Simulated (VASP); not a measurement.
The system is Yb.

```xyz
1
Lattice="3.5459 0.0000 0.0000 0.0000 3.5459 0.0000 0.0000 0.0000 3.5459" Properties=species:S:1:pos:R:3 pbc="T T T"
Yb    0.0000    0.0000    0.0000
```

This isn't the form of Yb at room conditions, which is fcc.

- Program: VASP 6.6.1
- Task: relaxation of cell and atoms
- Functional: PBE
- Potentials or basis: VASP PAW PBE potentials, release 64 (Yb)
- Cutoff: 600 eV
- k mesh: 9 × 9 × 9
- Occupations: fermi-dirac, width 0.1 eV
- Spin: no spin polarisation

At the start: pressure -1.3 GPa; volume 44.58 Å³/atom.

Q: How do energy, volume and symmetry change on relaxing?

A: Over 5 steps the energy falls by 26.8 meV/atom and the volume is 39.84 Å³/atom (-10.6 %); space group Pm-3m (No. 221, to 0.1 Å) before and after.

The path:
```tsv
step	energy change (eV)	largest force (eV/Å)	pressure (GPa)	volume (Å³)
1	0.0000	0.0000	-1.29	44.58
2	-0.0160	0.0000	-1.39	42.31
3	-0.0237	0.0000	0.54	35.96
4	-0.0285	0.0000	1.20	37.46
5	-0.0268	0.0000	0.04	39.84
```

Final structure:
```cif
data_structure
_symmetry_space_group_name_H-M 'P 1'
_symmetry_Int_Tables_number 1
_cell_length_a 3.4153
_cell_length_b 3.4153
_cell_length_c 3.4153
_cell_angle_alpha 90.000
_cell_angle_beta 90.000
_cell_angle_gamma 90.000
_cell_volume 39.84
loop_
_atom_site_label
_atom_site_type_symbol
_atom_site_fract_x
_atom_site_fract_y
_atom_site_fract_z
_atom_site_occupancy
Yb1 Yb 0.00000 0.00000 0.00000 1
```

Run time: the PBE cell relaxation behind this took 6.7 min of wall time on one MPI rank of Intel Xeon (Emerald Rapids). The command was `mpirun -np 1 vasp_std > vasp.out`. The host was shared with other jobs, which can slow a run.
